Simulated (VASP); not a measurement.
# Ti2Co (Fd-3m) in VASP: a series of runs, part 2 of 2

VASP 6.6.1. Earlier steps stand in the parts before.

## 4. Relaxation of cell and atoms, LDA, collinear spin, ferromagnetic start

This run uses another cell than the first one, of 12.70 Å³/atom.

File INCAR:

```
  PREC = Accurate
  ENCUT = 600
  EDIFF = 1E-6
  ISMEAR = 0
  SIGMA = 0.1
  LREAL = False
  LASPH = True
  NELM = 150
  ALGO = Normal
  ISIF = 3
  LWAVE = False
  LCHARG = False
  ISPIN = 2
  MAGMOM = 0 0 0 0 0.48 0.48
  LORBIT = 11
  LMAXMIX = 4
  IBRION = 2
  NSW = 100
  EDIFFG = -0.05
```

File KPOINTS:

```
regular mesh
0
Gamma
  6 6 6
```

File POSCAR:

```
Ti2Co
1.0
    0.0000000000      3.3650000000      3.3650000000
    3.3650000000      0.0000000000      3.3650000000
    3.3650000000      3.3650000000      0.0000000000
Ti Co
4 2
Direct
    0.1250000000      0.1250000000      0.1250000000
    0.6250000000      0.1250000000      0.1250000000
    0.1250000000      0.1250000000      0.6250000000
    0.1250000000      0.6250000000      0.1250000000
    0.5000000000      0.5000000000      0.5000000000
    0.7500000000      0.7500000000      0.7500000000
```

Potentials or basis: VASP PAW LDA potentials, release 64 (Ti_sv, Co).

Launch:

```bash
> cat potpaw_LDA.64/Ti_sv/POTCAR potpaw_LDA.64/Co/POTCAR > POTCAR
> mpirun -np 1 vasp_std > vasp.out
```

OUTCAR:

```text
PREC = Accurate
   ENCUT = 600
   EDIFF = 1E-6
   ISMEAR = 0
   LREAL = False
   LASPH = True
   NELM = 150
   ISIF = 3
   ISPIN = 2
   LORBIT = 11
   IBRION = 2
   NSW = 100
   EDIFFG = -0.05

 ion  position               nearest neighbor table
   1  0.125  0.125  0.125-   2 2.38   3 2.38   4 2.38   3 2.38   4 2.38   2 2.38   6 2.79   5 2.79
                             6 2.79   5 2.79   6 2.79   5 2.79
   2  0.625  0.125  0.125-   1 2.38   3 2.38   4 2.38   1 2.38   3 2.38   4 2.38   6 2.79   5 2.79
                             5 2.79   6 2.79   5 2.79   6 2.79
   3  0.125  0.125  0.625-   1 2.38   1 2.38   2 2.38   4 2.38   4 2.38   2 2.38   6 2.79   5 2.79
                             6 2.79   5 2.79   6 2.79   5 2.79
   4  0.125  0.625  0.125-   1 2.38   3 2.38   1 2.38   2 2.38   3 2.38   2 2.38   6 2.79   5 2.79
                             6 2.79   5 2.79   6 2.79   5 2.79
   5  0.500  0.500  0.500-   1 2.79   1 2.79   1 2.79   2 2.79   3 2.79   4 2.79   4 2.79   2 2.79
                             4 2.79   3 2.79   2 2.79   3 2.79   6 2.91   6 2.91   6 2.91   6 2.91
   6  0.750  0.750  0.750-   2 2.79   3 2.79   4 2.79   1 2.79   1 2.79   1 2.79   2 2.79   2 2.79
                             3 2.79   4 2.79   3 2.79   4 2.79   5 2.91   5 2.91   5 2.91   5 2.91

  LATTYP: Found a face centered cubic cell.
 ALAT       =     6.7300000000

  Lattice vectors:

 A1 = (   0.0000000000,   3.3650000000,   3.3650000000)
 A2 = (   3.3650000000,   0.0000000000,   3.3650000000)
 A3 = (   3.3650000000,   3.3650000000,   0.0000000000)

Analysis of symmetry for initial positions (statically):
=====================================================================
 Subroutine PRICEL returns:
 Original cell was already a primitive cell.

 Routine SETGRP: Setting up the symmetry group for a
 face centered cubic supercell.

 Subroutine GETGRP returns: Found 48 space group operations
 (whereof 24 operations were pure point group operations)
 out of a pool of 48 trial point group operations.

The static configuration has the point symmetry T_d .
 The point group associated with its full space group is O_h .

Analysis of symmetry for dynamics (positions and initial velocities):
=====================================================================
 Subroutine PRICEL returns:
 Original cell was already a primitive cell.

 Routine SETGRP: Setting up the symmetry group for a
 face centered cubic supercell.
[... 166 lines left out ...]
  ext. energy  EPLUGINS =         0.00000000
  ---------------------------------------------------
  free energy    TOTEN  =       -48.00863299 eV

  energy without entropy =      -47.94908248  energy(sigma->0) =      -47.97885774

------------------------ aborting loop because EDIFF is reached ----------------------------------------

  FORCE on cell =-STRESS in cart. coord.  units (eV):
  Direction    XX          YY          ZZ          XY          YZ          ZX
  --------------------------------------------------------------------------------------
  -------------------------------------------------------------------------------------
  Total        4.5350682      4.5350682      4.5350682      0.0000000     -0.0000000      0.0000000
  in kB       95.3474762     95.3474762     95.3474762      0.0000000     -0.0000000      0.0000000
  external PRESSURE =      95.3474762 kB  Pullay stress =       0.0000000 kB
[... 71 lines left out ...]
 number of electron      66.0000014 magnetization       0.0010067

 number of electron      66.0000014 magnetization      -0.0058795

 Free energy of the ion-electron system (eV)
  ---------------------------------------------------
  ext. energy  EPLUGINS =         0.00000000
  ---------------------------------------------------
  free energy    TOTEN  =       -48.14205829 eV

  energy without entropy =      -48.07490813  energy(sigma->0) =      -48.10848321

 E-fermi :   9.1380     XC(G=0): -12.8336

 val. band max:        9.1280450243   @ k =  -0.1667   0.1667   0.0000
 cond. band min:       9.1467379972   @ k =   0.5000   0.1667   0.0000
 fundamental gap:      0.0186929728
 Fermi energy:         9.1380195786

 spin component 1

 k-point     1 :       0.0000    0.0000    0.0000
  band No.  band energies     occupation
      1     -46.4813      1.00000
      2     -45.8777      1.00000
      3     -45.8777      1.00000
      4     -45.8777      1.00000
      5     -24.6749      1.00000
      6     -23.4385      1.00000
[... 661 lines left out ...]
     38      10.4584      0.00000
     39      10.8748      0.00000
 Fermi energy:         9.1380195786

 spin component 2

 k-point     1 :       0.0000    0.0000    0.0000
  band No.  band energies     occupation
      1     -46.4816      1.00000
      2     -45.8780      1.00000
      3     -45.8780      1.00000
      4     -45.8780      1.00000
      5     -24.6753      1.00000
      6     -23.4389      1.00000
[... 694 lines left out ...]
  FREE ENERGIE OF THE ION-ELECTRON SYSTEM (eV)
  ---------------------------------------------------
  free  energy   TOTEN  =       -48.1420582890 eV

  energy  without entropy=      -48.0749081300  energy(sigma->0) =      -48.10848321

 reached required accuracy - stopping structural energy minimisation

 total charge

# of ion       s       p       d       tot
------------------------------------------
    1        2.293   6.137   2.266  10.697
    2        2.293   6.137   2.266  10.697
    3        2.293   6.137   2.266  10.697
    4        2.293   6.137   2.266  10.697
    5        0.435   0.408   7.219   8.062
    6        0.435   0.408   7.219   8.062
--------------------------------------------------
tot         10.044  25.366  23.501  58.911

 magnetization (x)

# of ion       s       p       d       tot
------------------------------------------
    1       -0.000   0.000  -0.000  -0.000
    2       -0.000   0.000  -0.000  -0.000
    3       -0.000   0.000  -0.000  -0.000
    4       -0.000   0.000  -0.000  -0.000
    5       -0.000  -0.000  -0.002  -0.002
    6       -0.000  -0.000  -0.002  -0.002
--------------------------------------------------
tot         -0.000   0.000  -0.007  -0.007
```

OSZICAR:

```text
N       E                     dE             d eps       ncg     rms          rms(c)
DAV:   1     0.858626291868E+03    0.85863E+03   -0.34823E+04  2496   0.245E+03
DAV:   2     0.644971428811E+02   -0.79413E+03   -0.78071E+03  2496   0.658E+02
DAV:   3    -0.371217168967E+02   -0.10162E+03   -0.95399E+02  3816   0.215E+02
[... 45 lines left out ...]
DAV:   9    -0.481419858728E+02   -0.85572E-03   -0.13468E-03  3693   0.223E-01    0.803E-02
DAV:  10    -0.481420456517E+02   -0.59779E-04   -0.72265E-04  3944   0.155E-01    0.501E-02
DAV:  11    -0.481420567431E+02   -0.11091E-04   -0.10067E-04  3172   0.738E-02    0.105E-02
DAV:  12    -0.481420582269E+02   -0.14837E-05   -0.17060E-05  3392   0.228E-02    0.446E-03
DAV:  13    -0.481420582890E+02   -0.62133E-07   -0.53471E-07  1619   0.746E-03
   3 F= -.48142058E+02 E0= -.48108483E+02  d E =-.133425E+00  mag=    -0.0062
```

CONTCAR:

```text
Ti2Co
   1.00000000000000
     0.0000000000000000    3.4333806676922314    3.4333806676922314
     3.4333806676922314    0.0000000000000000    3.4333806676922314
     3.4333806676922314    3.4333806676922314   -0.0000000000000000
  Ti              Co
     4     2
Direct
     0.1250000000000000    0.1250000000000000    0.1250000000000000
     0.6250000000000000    0.1250000000000000    0.1250000000000000
     0.1250000000000000    0.1250000000000000    0.6250000000000000
     0.1250000000000000    0.6250000000000000    0.1250000000000000
     0.5000000000000000    0.5000000000000000    0.5000000000000000
     0.7500000000000000    0.7500000000000000    0.7500000000000000

  0.00000000E+00  0.00000000E+00  0.00000000E+00
  0.00000000E+00  0.00000000E+00  0.00000000E+00
  0.00000000E+00  0.00000000E+00  0.00000000E+00
  0.00000000E+00  0.00000000E+00  0.00000000E+00
  0.00000000E+00  0.00000000E+00  0.00000000E+00
  0.00000000E+00  0.00000000E+00  0.00000000E+00
```

Run time: 9.3 min. Hardware: 1 thread of Intel Xeon Platinum 8259CL at 2.50GHz (Skylake/Cascade Lake), shared host; peak memory 0.27 GiB.

Results:

```yaml
Free_energy: -48.1421 eV
Relaxed_volume: 13.49 Å³/atom
Relaxed_cell: a = 4.856 Å, b = 4.856 Å, c = 4.856 Å, α = 60.00°, β = 60.00°, γ = 60.00°
Space_group_after_relaxing_to_0.1_Å: Fd-3m (No. 227)
Energy_gained_by_relaxing: 22.2 meV/atom
Ionic_steps: 3
Pressure_after_relaxing: -0.1 GPa
Band_gap_on_the_k_mesh: zero (filled and empty bands overlap)
Net_moment: -0.01 μB per cell
Valence_electrons_inside_the_program's_atomic_spheres: Ti 10.70; Co 8.06
```

The path:
| step | energy change (eV) | largest force (eV/Å) | pressure (GPa) | volume (Å³) |
| --- | --- | --- | --- | --- |
| 1 | 0.0000 | 0.0000 | 9.53 | 76.21 |
| 2 | -0.0555 | 0.0000 | -6.17 | 84.85 |
| 3 | -0.1334 | 0.0000 | -0.09 | 80.95 |

Final structure:
```
Ti Co
1.0
     0.00000    3.43338    3.43338
     3.43338    0.00000    3.43338
     3.43338    3.43338    0.00000
Ti Co
4 2
Direct
  0.12500 0.12500 0.12500
  0.62500 0.12500 0.12500
  0.12500 0.12500 0.62500
  0.12500 0.62500 0.12500
  0.50000 0.50000 0.50000
  0.75000 0.75000 0.75000
```

## 5. Single point, LDA, collinear spin, ferromagnetic start

File INCAR:

```
  PREC = Accurate
  ENCUT = 520
  EDIFF = 1E-7
  ISMEAR = 0
  SIGMA = 0.1
  LREAL = F
  LASPH = T
  NELM = 150
  ALGO = Normal
  ISIF = 2
  LWAVE = F
  LCHARG = F
  ISPIN = 2
  MAGMOM = 0 0 0 0 0.69 0.69
  LORBIT = 11
  LMAXMIX = 4
  NBANDS = 46
```

File KPOINTS:

```
regular mesh
0
Gamma
  10 10 10
```

Changes to POSCAR since step 4:

```diff
@@ -2,5 +2,5 @@
 1.0
-    0.0000000000      3.3650000000      3.3650000000
-    3.3650000000      0.0000000000      3.3650000000
-    3.3650000000      3.3650000000      0.0000000000
+    0.0000000000      3.4329732774      3.4329732774
+    3.4329732774      0.0000000000      3.4329732774
+    3.4329732774      3.4329732774      0.0000000000
 Ti Co
```

Launch:

```bash
> cat potpaw_LDA.64/Ti_sv/POTCAR potpaw_LDA.64/Co/POTCAR > POTCAR
> mpirun -np 1 vasp_std > vasp.out
```

Wall time 8.6 min (1 thread of Intel Xeon Platinum 8259CL at 2.50GHz (Skylake/Cascade Lake), shared host); peak memory 0.36 GiB.

It converged, with:

- Free energy: -48.1537 eV
- Pressure: 0.1 GPa
- Net moment: 1.05 μB per cell
- Site moments: Ti +0.04; Co +0.47 μB
- Valence electrons inside the program's atomic spheres: Ti 10.70; Co 8.06

Levels at points of the mesh, in eV from the Fermi level:
Spin up:
```
           k point  band 31  band 32  band 33  band 34  band 35  band 36  band 37  band 38
(0.00, 0.00, 0.00)    -1.07    -0.08    -0.08    -0.08    -0.03    -0.03     3.74     3.74
(0.50, 0.00, 0.00)    -0.50    -0.50    -0.08    -0.08     0.92     0.92     0.97     1.51
(0.50, 0.50, 0.00)    -0.51    -0.51     0.27     0.27     0.54     0.54     1.48     1.48
```
Spin down:
| k point | band 30 | band 31 | band 32 | band 33 | band 34 | band 35 |
| --- | --- | --- | --- | --- | --- | --- |
| (0.00, 0.00, 0.00) | -0.79 | -0.79 | 0.18 | 0.18 | 0.18 | 0.18 |
| (0.50, 0.00, 0.00) | -0.38 | -0.38 | -0.18 | -0.04 | -0.04 | 1.01 |
| (0.50, 0.50, 0.00) | -0.55 | -0.14 | -0.14 | 0.37 | 0.37 | 0.80 |

## 6. Overview

| task | cell | k mesh | cutoff (eV) | smearing | gap on the mesh (eV) | pressure (GPa) | moment (μB) |
| --- | --- | --- | --- | --- | --- | --- | --- |
| single point | a = 4.857 Å, angles 60.0°, 6 atoms | 10 × 10 × 10 | 520 | gaussian 0.2 eV | none | -0.3 | 0.52 |
| relaxation of cell and atoms | relaxed from a = 4.759 Å, angles 60.0°, 6 atoms | 6 × 6 × 6 | 600 | gaussian 0.1 eV | none | -0.1 | 0.01 |
| single point | a = 4.855 Å, angles 60.0°, 6 atoms | 10 × 10 × 10 | 520 | gaussian 0.1 eV | none | 0.1 | 1.05 |

Alike in all rows: level LDA; potentials or basis VASP PAW LDA potentials, release 64 (Ti_sv, Co); spin collinear, ferromagnetic start.

Absolute energies hang on the potentials; compare differences alone.
